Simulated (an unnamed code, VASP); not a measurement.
# EuO: VASP beside the unnamed code

```
Eu O
1.0
     0.00000    2.51989    2.51989
     2.51989    0.00000    2.51989
     2.51989    2.51989    0.00000
Eu O
1 1
Direct
  0.00000 0.00000 0.00000
  0.50000 0.50000 0.50000
```

Change from the starting cell: volume scaled by 0.9405, PAW files.

Alike in both runs: task electric field gradients; functional PBE; k mesh 14 × 14 × 14; occupations fermi-dirac, width 0.03 eV; collinear spin.

|  | VASP | unnamed code |
| --- | --- | --- |
| version | VASP 6.6.1 | unnamed code |
| potentials or method | VASP PAW PBE potentials, release 64 (Eu, O) | PAW with the unnamed code's default frozen-core files, scalar-relativistic |
| plane-wave cutoff (eV) | 520 | 420 |
| valence electrons in the cell | 23 | 23 |

VASP gave:

| Quantity | Value |
| --- | --- |
| pressure (GPa) | 0.9 |
| net moment per atom (μB) | 3.47 |
| size of the moment on the site where the two differ most (μB) | 0.10 |

Task: What did the unnamed code give for the same quantities?

Result: Pressure (GPa): 1.2; net moment per atom (μB): 3.47; size of the moment on the site where the two differ most (μB): 0.08.

Site moments also hang on the region over which each program counts them. With one functional, cell and mesh, what is left measures potentials, basis and numerics.

Spin-orbit coupling is off throughout.
